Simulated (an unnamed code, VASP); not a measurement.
Ti3Nb in VASP and in the unnamed code

```xyz
4
Lattice="3.8281 0.0000 0.0000 0.0000 3.8281 0.0000 0.0000 0.0000 4.0296" Properties=species:S:1:pos:R:3 pbc="T T T"
Ti    0.0000    1.9141    2.0148
Ti    1.9141    0.0000    2.0148
Ti    1.9141    1.9141    0.0000
Nb    0.0000    0.0000    0.0000
```

Change from the starting cell: strain -0.050 along x and y, +0.000 along z, atoms carried along.

Alike in both runs: task single point; functional LDA; k mesh 12 × 12 × 12; occupations gaussian, width 0.15 eV; no spin polarisation.

|  | VASP | unnamed code |
| --- | --- | --- |
| version | VASP 6.6.1 | unnamed code |
| potentials or method | VASP PAW LDA potentials, release 64 (Ti_sv, Nb_sv) | scalar-relativistic, plane waves, PAW |
| plane-wave cutoff (eV) | 590 | 420 |
| valence electrons in the cell | 49 | 49 |

The unnamed code gave:

| Item | Value |
| --- | --- |
| gap on the k mesh at the Fermi level (eV) | none |
| pressure (GPa) | 16.7 |
| traceless stress, the component that is largest in VASP (GPa) | 1.68 |

Problem. Which values does VASP return?

Solution. gap on the k mesh at the Fermi level (eV): none; pressure (GPa): 16.5; traceless stress, the component that is largest in VASP (GPa): 1.67.

LDA's correlation is that of Perdew and Zunger in VASP and of Perdew and Wang (1992) in the unnamed code. A gap of «none» marks a metal or a gap that the smearing closes.
